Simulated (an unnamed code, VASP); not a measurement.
# Two plane-wave programs on SnGeTe2

Contents of INCAR:

```
  PREC = Accurate
  ENCUT = 520
  EDIFF = 1E-7
  ISMEAR = 0
  SIGMA = 0.01
  LREAL = F
  LASPH = T
  NELM = 60
  ALGO = Normal
  ISIF = 2
  LWAVE = F
  LCHARG = F
  GGA = PE
  NBANDS = 28
```

The input KPOINTS:

```
Automatic mesh
0
Gamma
  6 6 6
```

File POSCAR:

```
SnGeTe2
1.0
    2.1713791368      1.2536463291      7.1200509718
   -2.1713791368      1.2536463291      7.1200509718
    0.0000000000     -2.5072926583      7.1200509718
Ge Sn Te
1 1 2
Direct
    1.0000000000      0.0000000000      0.0000000000
    0.5000000000      0.5000000000      0.5000000000
    0.2561335881      0.2561335881      0.2561335881
    0.7438664119      0.7438664119      0.7438664119
```

Input for the unnamed code:

```yaml
crystal:
  lattice:
    - [2.1713791368, 1.2536463291, 7.1200509718]
    - [-2.1713791368, 1.2536463291, 7.1200509718]
    - [0.0, -2.5072926583, 7.1200509718]
  atoms:
    - { symbol: Ge, position: [1.0, 0.0, 0.0] }
    - { symbol: Sn, position: [0.5, 0.5, 0.5] }
    - { symbol: Te, position: [0.2561335881, 0.2561335881, 0.2561335881] }
    - { symbol: Te, position: [0.7438664119, 0.7438664119, 0.7438664119] }
kpoints:
  mp_grid: { grid: [6, 6, 6] }
hamiltonian:
  xc: pbe
scf:
  occupations: { method: fixed }
  n_extra_bands: 5
output:
  forces: true
  stress: true
  eigenvalues: true
```

Alike in both runs: task single point; functional PBE; k mesh 6 × 6 × 6; no spin polarisation.

```csv
,VASP,unnamed code
version,VASP 6.6.1,unnamed code
potentials or method,"VASP PAW PBE potentials, release 64 (Ge_d, Sn_d, Te)","plane waves, PAW"
plane-wave cutoff (eV),520,420
occupations,"gaussian, width 0.01 eV",fixed
valence electrons in the cell,40,60
```

|  | VASP | unnamed code | unnamed code less VASP |
| --- | --- | --- | --- |
| gap on the k mesh at the Fermi level (eV) | 0.20 | 0.20 | +0.001 |
| pressure (GPa) | 1.5 | 1.5 | +0.01 |

VASP's potentials hold 40 valence electrons a cell and the unnamed code's 60, so a difference there can come from the potentials and not from the codes.

Neither program's run includes spin-orbit coupling.

Time and hardware:

|  | unnamed code | VASP |
| --- | --- | --- |
| wall time | 3.8 s | not given |
| run on | 2 threads | 1 core |
| processor | Arm Neoverse V1 | Intel Xeon Platinum 8559C (Emerald Rapids) |
| launch command | `dft run input.yaml --threads 2 --pin off --max-ram 2764MiB --backend cpu --events-out ev --progress --plain --runs-dir out` | `mpirun -np 1 vasp_std > vasp.out` |

Each time is that of a single run on a shared host, so it is rough. A time includes anything else that the run computed. The unnamed code was a development build. These times show the scale of the cost.
